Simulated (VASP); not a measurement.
Input of a VASP 6.6.1 run:

The input INCAR:

```
ALGO = Normal
EDIFF = 1E-6
ENCUT = 600
GGA = PS
GGA_COMPAT = False
ISIF = 2
ISMEAR = 0
LASPH = True
LCHARG = True
LELF = True
LREAL = False
LVHAR = True
LWAVE = False
NBANDS = 33
NELM = 120
PREC = Accurate
SIGMA = 0.1
```

The input KPOINTS:

```
k-points
0
Gamma
  12 12 8
```

The input POSCAR:

```
SiNi2
1.0
    3.8686206076     -0.0000000029      0.0000000000
   -1.9343103013      3.3503237253      0.0000000000
    0.0000000000      0.0000000000      4.9173777626
Si Ni
2 4
Direct
    0.6666666667      0.3333333333      0.2500000000
    0.3333333333      0.6666666667      0.7500000000
    0.3333333333      0.6666666667      0.2500000000
    0.6666666667      0.3333333333      0.7500000000
    0.0000000000      0.0000000000      0.5000000000
    0.0000000000      0.0000000000      0.0000000000
```

Potentials or basis: VASP PAW PBE potentials, release 64 (Si, Ni).

Launch:

```sh
$ cat potpaw_PBE.64/Si/POTCAR potpaw_PBE.64/Ni/POTCAR > POTCAR
$ mpirun -np 1 vasp_std > vasp.out
```

Estimate the band gap on the k mesh.

zero (bands 24 and 25 overlap by 3.38 eV).

What does it give for the pressure?

0.0 GPa.

Stress tensor (GPa, compression positive):
```
 0.13  0.00  0.00
 0.00  0.13  0.00
 0.00  0.00 -0.13
```

Caveat: the PAW data sets were made with another functional, which shifts forces and pressure a little. Spin polarisation is off, so any magnetic state and its effect on volume and gap are missing.

Cost: the PBEsol single point behind this (6 atoms in its input) needed 3 min (wall time) on one MPI rank of Intel Xeon (Emerald Rapids). The host was shared with other jobs, which can slow a run.
